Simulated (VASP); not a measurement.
# NaH (P1) in VASP: relaxation of cell and atoms with PBE

Aim: the relaxation of cell and atoms of NaH with PBE.

Everything below comes from runs of VASP 6.6.1. Logs are shortened: lines on timing, memory, paths and dates and some standing lists are left out, and cuts for length are marked.

## 1. The cell of the first run

The typed cell holds 12 atoms: a = 3.443 Å, b = 5.885 Å, c = 9.035 Å, α = 98.48°, β = 100.74°, γ = 87.77°.

## 2. Relaxation of cell and atoms, PBE

INCAR

```
SYSTEM = NaH
ALGO     = Normal         ! electronic algorithm
EDIFF    = 1E-6           ! SCF threshold, eV
EDIFFG   = -0.025         ! ionic threshold
ENCUT    = 600            ! plane-wave cutoff, eV
GGA      = PE             ! functional
IBRION   = 2              ! ionic algorithm
ISIF     = 3              ! what is computed and relaxed
ISMEAR   = 0              ! smearing method
LASPH    = .TRUE.         ! aspherical terms in the spheres
LCHARG   = .FALSE.        ! write CHGCAR
LREAL    = .FALSE.        ! projectors in reciprocal space
LWAVE    = .FALSE.        ! write WAVECAR
NELM     = 100            ! most SCF steps
NSW      = 80             ! ionic steps
PREC     = Accurate       ! precision mode
SIGMA    = 0.1            ! smearing width, eV
```

KPOINTS

```
k-points
0
G
  4 2 4
  0 0 0
```

POSCAR

```
NaH
1.0
   -3.4428163528      0.0665992944     -0.0154368000
   -0.1153533617      5.8832711872      0.0958182600
    1.7007621046     -1.1567323941     -8.7982050759
Na H
6 6
Direct
    0.2647774104      0.7418086010      0.4993386044
    0.7445995399      0.2511594987      0.5059764351
    0.0716031425      0.6951972096      0.1483962020
    0.5715071353      0.1931397449      0.1614985208
    0.4132173116      0.8087640652      0.8398477821
    0.9281662282      0.3049319275      0.8427970803
    0.4890406706      0.5128760874      0.0028129629
    0.0074581064     -0.0092642971     -0.0037742184
    0.8566967702      0.6180915764      0.6778471981
    0.3150579055      0.1139264950      0.6657715761
    0.6866183771      0.8878298465      0.3276096110
    0.1512574023      0.3815392449      0.3318782456
```

Potentials or basis: VASP PAW PBE potentials, release 64 (Na_pv, H).

Launch:

```sh
$ cat potpaw_PBE.64/Na_pv/POTCAR potpaw_PBE.64/H/POTCAR > POTCAR
$ mpirun -np 1 vasp_std > vasp.out
```

OUTCAR:

```text
SYSTEM = NaH
   EDIFF = 1E-6
   EDIFFG = -0.025
   ENCUT = 600
   GGA = PE
   IBRION = 2
   ISIF = 3
   ISMEAR = 0
   LASPH = .TRUE.
   LREAL = .FALSE.
   NELM = 100
   NSW = 80
   PREC = Accurate

 ion  position               nearest neighbor table
   1  0.265  0.742  0.499-
   2  0.745  0.251  0.506-
   3  0.072  0.695  0.148-
   4  0.572  0.193  0.161-
   5  0.413  0.809  0.840-
   6  0.928  0.305  0.843-
   7  0.489  0.513  0.003-
   8  0.007  0.991  0.996-
   9  0.857  0.618  0.678-
  10  0.315  0.114  0.666-
  11  0.687  0.888  0.328-
  12  0.151  0.382  0.332-

  LATTYP: Found a triclinic cell.
 ALAT       =    12.3392138723
 B/A-ratio  =     0.2790692415
 C/A-ratio  =     1.5791135860
 COS(alpha) =     0.0077960892
 COS(beta)  =     0.6919782083
 COS(gamma) =     0.6945618772

  Lattice vectors:

 A1 = (   8.5863948102,  -1.2899309829,  -8.7673314759)
 A2 = (   3.4428163528,  -0.0665992944,   0.0154368000)
 A3 = (   0.0740612181,  -8.1301366810, -17.7076652118)

Analysis of symmetry for initial positions (statically):
=====================================================================
 Subroutine PRICEL returns:
 Original cell was already a primitive cell.

 Routine SETGRP: Setting up the symmetry group for a
 triclinic supercell.

 Subroutine GETGRP returns: Found  1 space group operations
 (whereof  1 operations were pure point group operations)
 out of a pool of  2 trial point group operations.

The static configuration has the point symmetry C_1 .

Analysis of symmetry for dynamics (positions and initial velocities):
=====================================================================
 Subroutine PRICEL returns:
 Original cell was already a primitive cell.

 Routine SETGRP: Setting up the symmetry group for a
 triclinic supercell.

 Subroutine GETGRP returns: Found  1 space group operations
 (whereof  1 operations were pure point group operations)
 out of a pool of  2 trial point group operations.

The dynamic configuration has the point symmetry C_1 .

 Subroutine INISYM returns: Found  1 space group operations
 (whereof  1 operations are pure point group operations),
 and found     1 'primitive' translations

----------------------------------------------------------------------------------------

                                     Primitive cell

  volume of cell :     177.9219

  direct lattice vectors                    reciprocal lattice vectors
    -3.442816353  0.066599294 -0.015436800    -0.290303702 -0.004788272 -0.055488453
    -0.115353362  5.883271187  0.095818260     0.003393683  0.170394180 -0.021746324
     1.700762105 -1.156732394 -8.798205076     0.000546309  0.001864106 -0.113799022

  length of vectors
     3.443495056  5.885182019  9.035432149     0.295597928  0.171809767  0.113815600

  position of ions in fractional coordinates (direct lattice)
     0.264777410  0.741808601  0.499338604
     0.744599540  0.251159499  0.505976435
     0.071603143  0.695197210  0.148396202
     0.571507135  0.193139745  0.161498521
     0.413217312  0.808764065  0.839847782
     0.928166228  0.304931928  0.842797080
     0.489040671  0.512876087  0.002812963
     0.007458106  0.990735703  0.996225782
     0.856696770  0.618091576  0.677847198
     0.315057905  0.113926495  0.665771576
     0.686618377  0.887829846  0.327609611
     0.151257402  0.381539245  0.331878246

  ion indices of the primitive-cell ions
   primitive index   ion index
                 1           1
                 2           2
                 3           3
                 4           4
                 5           5
                 6           6
                 7           7
                 8           8
                 9           9
                10          10
                11          11
                12          12

----------------------------------------------------------------------------------------

 KPOINTS: k-points

Automatic generation of k-mesh.
 Grid dimensions read from file:
 generate k-points for:    4    2    4

 Generating k-lattice:

  Cartesian coordinates                     Fractional coordinates (reciprocal lattice)
    -0.072575925 -0.001197068 -0.013872113     0.250000000  0.000000000  0.000000000
     0.001696841  0.085197090 -0.010873162    -0.000000000  0.500000000  0.000000000
     0.000136577  0.000466027 -0.028449755     0.000000000  0.000000000  0.250000000

  Length of vectors
     0.073899482  0.085904884  0.028453900

  Shift w.r.t. Gamma in fractional coordinates (k-lattice)
     0.000000000  0.000000000  0.000000000

 Subroutine IBZKPT returns following result:
 ===========================================

 Found     20 irreducible k-points:

 Following reciprocal coordinates:
            Coordinates               Weight
  0.000000  0.000000  0.000000      1.000000
  0.250000  0.000000 -0.000000      2.000000
  0.500000  0.000000 -0.000000      1.000000
 -0.000000  0.500000  0.000000      1.000000
  0.250000  0.500000  0.000000      2.000000
  0.500000  0.500000  0.000000      1.000000
[... 12 lines left out ...]
  0.250000  0.500000  0.500000      2.000000
  0.500000  0.500000  0.500000      1.000000
   k-points           NKPTS =     20   k-points in BZ     NKDIM =     20   number of bands    NBANDS=     31
   number of dos      NEDOS =    301   number of ions     NIONS =     12
   total plane-waves  NPLWV =  96768
   dimension x,y,z NGX =    28 NGY =   48 NGZ =   72
   dimension x,y,z NGXF=    56 NGYF=   96 NGZF=  144
   ions per type =               6   6
   NGX,Y,Z   is equivalent  to a cutoff of  13.52, 13.56, 13.25 a.u.
   NGXF,Y,Z  is equivalent  to a cutoff of  27.04, 27.12, 26.50 a.u.
 SYSTEM =  NaH
   PREC   = accura    normal or accurate (medium, high low for compatibility)
   ISTART =      0    job   : 0-new  1-cont  2-samecut
   ICHARG =      2    charge: 1-file 2-atom 10-const
   ISPIN  =      1    spin polarized calculation?
   LNONCOLLINEAR =      F non collinear calculations
   LSORBIT =      F    spin-orbit coupling
   LASPH  =      T    aspherical Exc in radial PAW
   ENCUT  =  600.0 eV  44.10 Ry    6.64 a.u.   6.88 11.75 18.05*2*pi/ulx,y,z
   NELM   =    100;   NELMIN=  2; NELMDL= -5     # of ELM steps
   EDIFF  = 0.1E-05   stopping-criterion for ELM
   LREAL  =      F    real-space projection
   EDIFFG = -.3E-01   stopping-criterion for IOM
   NSW    =     80    number of steps for IOM
   IBRION =      2    ionic relax: 0-MD 1-quasi-New 2-CG
   NFREE  =      1    steps in history (QN), initial steepest desc. (CG)
   ISIF   =      3    stress and relaxation
   ISYM   =      2    0-nonsym 1-usesym 2-fastsym
   POTIM  = 0.5000    time-step for ionic-motion
   TEBEG  =    0.0;   TEEND  =   0.0 temperature during run
   PSTRESS=    0.0 pullay stress
   NELECT =      48.0000    total number of electrons
   NUPDOWN=      -1.0000    fix difference up-down
   EMIN   =  10.00;   EMAX   =-10.00  energy-range for DOS
   EFERMI =   0.00;   METHOD = LEGACY
   ISMEAR =     0;   SIGMA  =   0.10  broadening in eV -4-tet -1-fermi 0-gaus
   EFERMI_NEDOS =   21; number of points for ismear=-14 and -15
   IALGO  =     38    algorithm
   IMIX   =      4    mixing-type and parameters
     AMIX     =   0.40;   BMIX     =  1.00
     AMIX_MAG =   1.60;   BMIX_MAG =  1.00
  volume/ion in A,a.u.               =      14.83       100.06
  Fermi-wavevector in a.u.,A,eV,Ry     =   1.057821  1.998991 15.224713  1.118985
  Thomas-Fermi vector in A             =   2.193108
   LORBIT       =      0    0 simple, 1 ext, 2 COOP (PROOUT), +10 PAW based schemes
   GGA     = PE    functional components
   LHFCALC =     F    Hartree Fock is set to
   AEXX    =    0.0000 exact exchange contribution
   IVDW    =     0    specifies the selected vdW correction
   LEPSILON=     F    determine dielectric tensor
   LRPA    =     F    only Hartree local field effects (RPA)
 conjugate gradient relaxation of ions
 non-spin polarized calculation
 Gauss-broadening in eV      SIGMA  =   0.10
  energy-cutoff  :      600.00
  volume of cell :      177.92
 maximum number of plane-waves:      5964
   NGX = 13   NGY = 23   NGZ = 37

--------------------------------------- Ionic step        1  -------------------------------------------

 number of electron      48.0000021 magnetization

 Free energy of the ion-electron system (eV)
  ---------------------------------------------------
  ext. energy  EPLUGINS =         0.00000000
  ---------------------------------------------------
  free energy    TOTEN  =       -30.05116331 eV

  energy without entropy =      -30.05116331  energy(sigma->0) =      -30.05116331

------------------------ aborting loop because EDIFF is reached ----------------------------------------

  FORCE on cell =-STRESS in cart. coord.  units (eV):
  Direction    XX          YY          ZZ          XY          YZ          ZX
  --------------------------------------------------------------------------------------
  -------------------------------------------------------------------------------------
  Total       -1.1483682     -0.3796546     -0.9036377      0.8296066     -0.3470612     -0.0457482
  in kB      -10.3409943     -3.4187690     -8.1372090      7.4705633     -3.1252671     -0.4119596
  external PRESSURE =      -7.2989908 kB  Pullay stress =       0.0000000 kB
[... 307 lines left out ...]
  energy  without entropy=      -30.1481885699  energy(sigma->0) =      -30.14818857

--------------------------------------- Ionic step        8  -------------------------------------------

 number of electron      48.0000009 magnetization

 Free energy of the ion-electron system (eV)
  ---------------------------------------------------
  ext. energy  EPLUGINS =         0.00000000
  ---------------------------------------------------
  free energy    TOTEN  =       -30.14980234 eV

  energy without entropy =      -30.14980234  energy(sigma->0) =      -30.14980234

 E-fermi :  -0.6887     XC(G=0):  -7.7317

 val. band max:       -1.1244262263   @ k =   0.5000  -0.0000   0.2500
 cond. band min:       2.3637863116   @ k =   0.0000   0.0000   0.5000
 fundamental gap:      3.4882125379
 Fermi energy:        -0.6887131424

 k-point     1 :       0.0000    0.0000    0.0000
  band No.  band energies     occupation
      1     -23.4812      2.00000
      2     -23.4713      2.00000
      3     -23.4515      2.00000
      4     -23.4330      2.00000
      5     -23.4303      2.00000
      6     -23.4251      2.00000
[... 708 lines left out ...]
  FREE ENERGIE OF THE ION-ELECTRON SYSTEM (eV)
  ---------------------------------------------------
  free  energy   TOTEN  =       -30.1498023387 eV

  energy  without entropy=      -30.1498023386  energy(sigma->0) =      -30.14980234

 reached required accuracy - stopping structural energy minimisation
```

Wall time 5.7 min (1 thread of Intel Xeon 6975P-C (Granite Rapids), shared host); peak memory 0.35 GiB.

What came out:

* Free energy: -30.1498 eV
* Relaxed volume: 14.24 Å³/atom
* Relaxed cell: a = 3.373 Å, b = 5.847 Å, c = 8.880 Å, α = 96.41°, β = 100.85°, γ = 89.96°
* Space group after relaxing (to 0.1 Å): R-3m (No. 166)
* Energy gained by relaxing: 8.2 meV/atom
* Ionic steps: 8
* Pressure after relaxing: 0.0 GPa
* Largest force after relaxing: 0.023 eV/Å
* Band gap on the k mesh: 3.49 eV

Forces on the atoms (eV/Å):
```
Na   0.020  0.007 -0.002
Na  -0.014 -0.001  0.017
Na  -0.006  0.003 -0.008
Na  -0.006 -0.019  0.004
Na   0.010  0.004 -0.020
Na  -0.002  0.002  0.005
H    0.001  0.010  0.009
H   -0.004 -0.013  0.006
H    0.001 -0.003 -0.010
H   -0.006  0.000 -0.009
H    0.013  0.006 -0.003
H   -0.007  0.003  0.012
```

Stress tensor (GPa, compression positive):
```
-0.11  0.02  0.00
 0.02 -0.09  0.01
 0.00  0.01  0.12
```

Step by step:
```tsv
step	energy change (eV)	largest force (eV/Å)	pressure (GPa)	volume (Å³)
1	0.0000	0.3030	-0.73	177.92
2	-0.0278	0.2475	-0.57	176.19
3	-0.0764	0.1295	0.04	171.01
4	-0.0805	0.1328	0.31	169.00
5	-0.0878	0.1010	0.20	169.70
6	-0.0950	0.0427	-0.05	171.34
7	-0.0970	0.0333	-0.05	171.20
8	-0.0986	0.0228	-0.03	170.91
```

Final structure:
```
CELL_PARAMETERS angstrom
-3.37329 0.00151 -0.00270
-0.00191 5.84721 0.00466
1.67867 -0.98439 -8.66458
ATOMIC_POSITIONS crystal
Na 0.25816 0.74719 0.49866
Na 0.74797 0.24807 0.50147
Na 0.07708 0.69541 0.16006
Na 0.57760 0.19640 0.16229
Na 0.42027 0.80678 0.83730
Na 0.91935 0.30655 0.83981
H 0.49888 0.50040 0.00040
H 0.99833 0.00221 0.00013
H 0.83690 0.61167 0.66905
H 0.33349 0.11127 0.66922
H 0.66860 0.88671 0.32988
H 0.16340 0.38735 0.33174
```

Caveat: the k points lie up to 0.54 Å⁻¹ apart in the final cell.
